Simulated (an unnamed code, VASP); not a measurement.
## One calculation of SnSe2, two programs

File POSCAR:

```
SnSe2
1.0
    3.9184069144      0.0000000000      0.0000000000
   -1.9592034572      3.3934399303      0.0000000000
    0.0000000000      0.0000000000      5.8051664257
Sn Se
1 2
Direct
    0.0000000000      0.0000000000      0.0000000000
    0.3333333333      0.6666666667      0.2500000000
    0.6666666667      0.3333333333      0.7500000000
```

File INCAR.step1:

```
SYSTEM = SnSe2
PREC = Accurate
ENCUT = 520
ISMEAR = 0
SIGMA = 0.05
LREAL = .False.
LASPH = .True.
NELM = 60
NBANDS = 20
GGA = PE
ALGO = Normal
EDIFF = 1E-4
LWAVE = .True.
LCHARG = .False.
```

INCAR.step2

```
SYSTEM = SnSe2
PREC = Accurate
ENCUT = 520
EDIFF = 1E-6
ISMEAR = 0
SIGMA = 0.05
LREAL = .False.
LASPH = .True.
NELM = 60
ALGO = Normal
ISIF = 2
LWAVE = .False.
LCHARG = .False.
METAGGA = R2SCAN
LMIXTAU = .True.
NBANDS = 20
ISTART = 1
```

File KPOINTS:

```
regular mesh
0
Gamma
  12 12 6
  0 0 0
```

Input for the unnamed code:

```yaml
crystal:
  lattice:
    - [3.9184069144, 0.0, 0.0]
    - [-1.9592034572, 3.3934399303, 0.0]
    - [0.0, 0.0, 5.8051664257]
  atoms:
    - { symbol: Sn, position: [0.0, 0.0, 0.0] }
    - { symbol: Se, position: [0.3333333333, 0.6666666667, 0.25] }
    - { symbol: Se, position: [0.6666666667, 0.3333333333, 0.75] }
basis:
  ecutwfc: 500
kpoints:
  mp_grid: { grid: [12, 12, 6] }
hamiltonian:
  xc: r2scan
scf:
  occupations: { method: gaussian, width: 0.05 }
output:
  forces: true
  stress: true
  eigenvalues: true
```

Alike in both runs: task single point; functional r2SCAN; k mesh 12 × 12 × 6; occupations gaussian, width 0.05 eV; no spin polarisation.

```csv
,VASP,unnamed code
version,VASP 6.6.1,unnamed code
potentials or method,"VASP PAW PBE potentials, release 64 (Sn_d, Se)","scalar-relativistic, plane waves, PAW"
plane-wave cutoff (eV),520,500
valence electrons in the cell,26,46
```

VASP gave:

* gap on the k mesh at the Fermi level (eV): 0.53
* least direct gap on the mesh (eV): 0.53
* pressure (GPa): 3.1
* traceless stress, the component that is largest in VASP (GPa): 3.75
* rms of the force components (eV/Å): 0.399

Q: Estimate the unnamed code's values.

A: gap on the k mesh at the Fermi level (eV): 0.53; least direct gap on the mesh (eV): 0.53; pressure (GPa): 3.0; traceless stress, the component that is largest in VASP (GPa): 3.77; rms of the force components (eV/Å): 0.392.

VASP's potentials were made for PBE, not for r2SCAN. Atom by atom the forces differ by 0.007 eV/Å (rms over components). With one functional, cell and mesh, what is left measures potentials, basis and numerics. VASP's potentials hold 26 valence electrons a cell and the unnamed code's 46, so a difference there can come from the potentials and not from the codes.

Cost of the runs:

- unnamed code: 12 s of wall time on 1 thread of an Intel Xeon 6975P-C (Granite Rapids), started by `dft run input.yaml --threads 1 --pin off --max-ram 2560MiB --backend cpu --events-out ev --progress --plain --runs-dir out`.

Each time is that of a single run on a host shared with other jobs, which can slow it. A run may also have computed things that aren't shown. The unnamed code was a development build.
